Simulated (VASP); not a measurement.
Here is a VASP 6.6.1 calculation.

The input INCAR:

```
PREC = Accurate
ENCUT = 680
EDIFF = 1E-6
ISMEAR = 0
SIGMA = 0.1
LREAL = False
LASPH = True
NELM = 120
ALGO = Normal
ISIF = 2
LWAVE = False
LCHARG = False
GGA = PE
NBANDS = 24
GGA_COMPAT = False
```

File KPOINTS:

```
regular mesh
0
Gamma
  12 12 12
```

POSCAR

```
MnHg
1.0
    3.1469439317      0.0000000000      0.0000000000
    0.0000000000      3.1469439317      0.0000000000
    0.0000000000      0.0000000000      3.1469439317
Mn Hg
1 1
Direct
    0.5000000000      0.5000000000      0.5000000000
    0.0000000000      0.0000000000      0.0000000000
```

Potentials or basis: VASP PAW PBE potentials, release 64 (Mn_sv, Hg_sv_GW).

Run with:

```console
$ cat potpaw_PBE.64/Mn_sv/POTCAR potpaw_PBE.64/Hg_sv_GW/POTCAR > POTCAR
$ mpirun -np 1 vasp_std > vasp.out
```

(1) What does it give for the band gap on the k mesh?

(2) Predict the pressure.

Answers

(1) zero (an odd number of electrons rules out a gap without spin polarisation).

(2) -0.4 GPa.

Caveat: spin-orbit coupling is left out, which moves the levels of the heavy elements; the run has no spin polarisation.

Run time: the PBE single point behind this (2 atoms in its input) took 78 s (wall time) on one MPI rank of AMD EPYC 7R13 (Zen 3). The host was shared with other jobs, which can slow a run.
